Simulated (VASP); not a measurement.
# Fe (P6/mmm) in VASP: a series of runs, part 2 of 2

VASP 6.6.1. Earlier steps stand in the parts before.

### Step 3. Single point, RPBE, collinear spin, ferromagnetic start (11.04 Å³/atom)

This run uses another cell than the first one, of 11.04 Å³/atom.

INCAR

```
SYSTEM = Fe
  PREC = Accurate
  ENCUT = 690
  EDIFF = 1E-6
  ISMEAR = -1
  SIGMA = 0.05
  LREAL = .FALSE.
  LASPH = .TRUE.
  NELM = 200
  ALGO = Normal
  ISIF = 2
  LWAVE = .FALSE.
  LCHARG = .FALSE.
  ISPIN = 2
  MAGMOM = 2.669 2.629 2.629
  LORBIT = 11
  LMAXMIX = 4
  GGA = RP
  NBANDS = 35
  GGA_COMPAT = .FALSE.
```

KPOINTS

```
regular mesh
0
G
  10 10 15
  0 0 0
```

POSCAR

```
Fe
1.0
    4.0603869046      0.0000000000      0.0000000000
   -2.0301934523      3.5163982085      0.0000000000
    0.0000000000      0.0000000000      2.3202703849
Fe
3
Direct
    1.0000000000      0.0000000000      0.0000000000
    0.3333333333      0.6666666667      0.5000000000
    0.6666666667      0.3333333333      0.5000000000
```

Potentials or basis: VASP PAW PBE potentials, release 64 (Fe_sv).

On the command line:

```bash
$ cat potpaw_PBE.64/Fe_sv/POTCAR > POTCAR
$ mpirun -np 1 vasp_std > vasp.out
```

Wall time 4.7 min (1 thread of Intel Xeon Platinum 8488C (Sapphire Rapids), shared host); peak memory 0.37 GiB.

Results (log left out):

* Free energy: -22.8289 eV
* Pressure: 19.7 GPa
* Net moment: 6.95 μB per cell
* Site moments: Fe +2.46, +2.21 (each value once) μB
* Valence electrons inside the program's atomic spheres: Fe 13.76, 13.81 (each value once)

Stress tensor (GPa, compression positive):
```
19.93  0.00  0.00
 0.00 19.93  0.00
 0.00  0.00 19.16
```

Levels at points of the mesh, in eV from the Fermi level:
Spin up:
```tsv
k point	band 25	band 26	band 27	band 28	band 29	band 30	band 31	band 32
(0.00, 0.00, 0.00)	-1.44	-1.44	-0.30	-0.30	6.19	6.19	6.23	6.23
(0.50, 0.00, 0.00)	-0.63	-0.62	-0.57	-0.34	-0.19	-0.09	6.95	14.95
```
Spin down:
```tsv
k point	band 18	band 19	band 20	band 21	band 22	band 23	band 24	band 25
(0.00, 0.00, 0.00)	-1.93	-1.92	-1.18	0.10	0.10	1.37	1.37	1.41
(0.50, 0.00, 0.00)	-1.59	-1.21	-1.02	-0.05	0.76	1.49	1.53	1.58
```

Caveat: the cell stands under pressure; the PAW data sets were made with another functional, which shifts forces and pressure a little.

### Step 4. Single point, RPBE, collinear spin, ferromagnetic start (11.54 Å³/atom)

This run uses another cell than the first one, of 11.54 Å³/atom.

INCAR is that of step 3.

KPOINTS is that of step 3.

POSCAR

```
Fe
1.0
    4.1209986302      0.0000000000      0.0000000000
   -2.0604993151      3.5688895027      0.0000000000
    0.0000000000      0.0000000000      2.3549063926
Fe
3
Direct
    1.0000000000      0.0000000000      0.0000000000
    0.3333333333      0.6666666667      0.5000000000
    0.6666666667      0.3333333333      0.5000000000
```

Potentials or basis: VASP PAW PBE potentials, release 64 (Fe_sv).

On the command line:

```bash
$ cat potpaw_PBE.64/Fe_sv/POTCAR > POTCAR
$ mpirun -np 1 vasp_std > vasp.out
```

OUTCAR:

```text
SYSTEM = Fe
   PREC = Accurate
   ENCUT = 690
   EDIFF = 1E-6
   ISMEAR = -1
   LREAL = .FALSE.
   LASPH = .TRUE.
   NELM = 200
   ISIF = 2
   ISPIN = 2
   LORBIT = 11
   GGA = RP

 ion  position               nearest neighbor table
   1  0.000  0.000  0.000-
   2  0.333  0.667  0.500-   3 2.38   3 2.38   3 2.38
   3  0.667  0.333  0.500-   2 2.38   2 2.38   2 2.38

  LATTYP: Found a hexagonal cell.
 ALAT       =     4.1209986302
 C/A-ratio  =     0.5714407123

  Lattice vectors:

 A1 = (   4.1209986302,   0.0000000000,   0.0000000000)
[... 2044 lines left out ...]
  energy-cutoff  :      690.00
  volume of cell :       34.63
      direct lattice vectors                 reciprocal lattice vectors
     4.120998630  0.000000000  0.000000000     0.242659629  0.140099602  0.000000000
    -2.060499315  3.568889503  0.000000000     0.000000000  0.280199205  0.000000000
     0.000000000  0.000000000  2.354906393     0.000000000  0.000000000  0.424645329

 POSITION                                       TOTAL-FORCE (eV/Angst)
 -----------------------------------------------------------------------------------
      0.00000      0.00000      0.00000        -0.000000      0.000000     -0.000000
     -0.00000      2.37926      1.17745        -0.000000      0.000000      0.000000
      2.06050      1.18963      1.17745         0.000000     -0.000000     -0.000000
 -----------------------------------------------------------------------------------
    total drift:                                0.000000      0.000000     -0.000000

  FREE ENERGIE OF THE ION-ELECTRON SYSTEM (eV)
  ---------------------------------------------------
  free  energy   TOTEN  =       -22.9791705121 eV

  energy  without entropy=      -22.9516375463  energy(sigma->0) =      -22.96540403

 total charge

# of ion       s       p       d       tot
------------------------------------------
    1        2.180   6.038   5.512  13.730
    2        2.191   6.037   5.550  13.777
    3        2.191   6.037   5.550  13.777
--------------------------------------------------
tot          6.562  18.111  16.611  41.283

 magnetization (x)

# of ion       s       p       d       tot
------------------------------------------
    1        0.001  -0.006   2.527   2.521
    2       -0.000  -0.002   2.343   2.340
    3       -0.000  -0.002   2.343   2.340
--------------------------------------------------
tot          0.001  -0.011   7.212   7.202
```

It took 3.1 min on 1 thread of Intel Xeon Platinum 8488C (Sapphire Rapids), shared host; peak memory 0.38 GiB.

What came out:

- Free energy: -22.9792 eV
- Pressure: 10.7 GPa
- Net moment: 7.27 μB per cell
- Site moments: Fe +2.52, +2.34 (each value once) μB
- Valence electrons inside the program's atomic spheres: Fe 13.73, 13.78 (each value once)

Caveat: the cell stands under pressure; the PAW data sets were made with another functional, which shifts forces and pressure a little.

### Step 5. Single point, RPBE (9.37 Å³/atom)

This run uses another cell than the first one, of 9.37 Å³/atom.

INCAR

```
SYSTEM = Fe
PREC = Accurate ; ENCUT = 690
EDIFF = 1E-6 ; ISMEAR = -1
SIGMA = 0.1 ; LREAL = .FALSE.
LASPH = .TRUE. ; NELM = 120
ALGO = Normal ; ISIF = 2
LWAVE = .FALSE. ; LCHARG = .FALSE.
GGA = RP ; NBANDS = 31
GGA_COMPAT = .FALSE.
```

KPOINTS

```
Automatic mesh
0
G
  11 11 14
  0 0 0
```

POSCAR

```
Fe
1.0
    3.7243900097      0.0000000000      0.0000000000
   -1.8621950049      3.2254163620      0.0000000000
    0.0000000000      0.0000000000      2.3410398433
Fe
3
Direct
    0.0000000000      0.0000000000      0.0000000000
    0.3333333333      0.6666666667      0.5000000000
    0.6666666667      0.3333333333      0.5000000000
```

On the command line:

```bash
$ cat potpaw_PBE.64/Fe_sv/POTCAR > POTCAR
$ mpirun -np 1 vasp_std > vasp.out
```

It took 65 s on 1 thread of Intel Xeon 6975P-C (Granite Rapids), shared host; peak memory 0.24 GiB.

The run converged. Its results:

- Free energy: -22.2676 eV
- Pressure: 41.7 GPa
- Band gap on the k mesh: zero (bands 24 and 25 overlap by 1.75 eV)

Stress tensor (GPa, compression positive):
```
43.26  0.00  0.00
 0.00 43.26  0.00
 0.00  0.00 38.64
```

Levels at points of the mesh, in eV from the Fermi level:
| k point | band 22 | band 23 | band 24 | band 25 | band 26 | band 27 |
| --- | --- | --- | --- | --- | --- | --- |
| (0.00, 0.00, 0.00) | -1.55 | -1.01 | -1.01 | -0.92 | -0.92 | 1.12 |
| (0.00, 0.00, 0.50) | -1.54 | 0.49 | 0.49 | 0.90 | 0.90 | 1.63 |

Caveat: the cell stands under pressure; the PAW data sets were made with another functional, which shifts forces and pressure a little; the run has no spin polarisation. Spin polarisation is off, so any magnetic state and its effect on volume and gap are missing.

### Step 6. Overview

```csv
task,potentials or basis,spin,cell,k mesh,cutoff (eV),smearing,gap on the mesh (eV),pressure (GPa),moment (μB)
relaxation of cell and atoms,"VASP PAW PBE potentials, release 64 (Fe)","collinear, ferromagnetic start","relaxed from a = 4.052, b = 4.052, c = 2.484 Å, angles 90.0, 90.0, 120.0°, 3 atoms",9 × 9 × 13,600,fermi-dirac 0.05 eV,none,0.0,1.58
single point,"VASP PAW PBE potentials, release 64 (Fe_sv)","collinear, ferromagnetic start","a = 4.060, b = 4.060, c = 2.320 Å, angles 90.0, 90.0, 120.0°, 3 atoms",10 × 10 × 15,690,fermi-dirac 0.05 eV,none,19.7,6.95
single point,"VASP PAW PBE potentials, release 64 (Fe_sv)","collinear, ferromagnetic start","a = 4.121, b = 4.121, c = 2.355 Å, angles 90.0, 90.0, 120.0°, 3 atoms",10 × 10 × 15,690,fermi-dirac 0.05 eV,none,10.7,7.27
single point,"VASP PAW PBE potentials, release 64 (Fe_sv)",off,"a = 3.724, b = 3.724, c = 2.341 Å, angles 90.0, 90.0, 120.0°, 3 atoms",11 × 11 × 14,690,fermi-dirac 0.1 eV,none,41.7,-
```

Alike in all rows: level RPBE.

Caveats: the PAW data sets were made with another functional, which shifts forces and pressure a little; the cell stands under pressure (at least some runs).

Absolute energies hang on the potentials; compare differences alone.
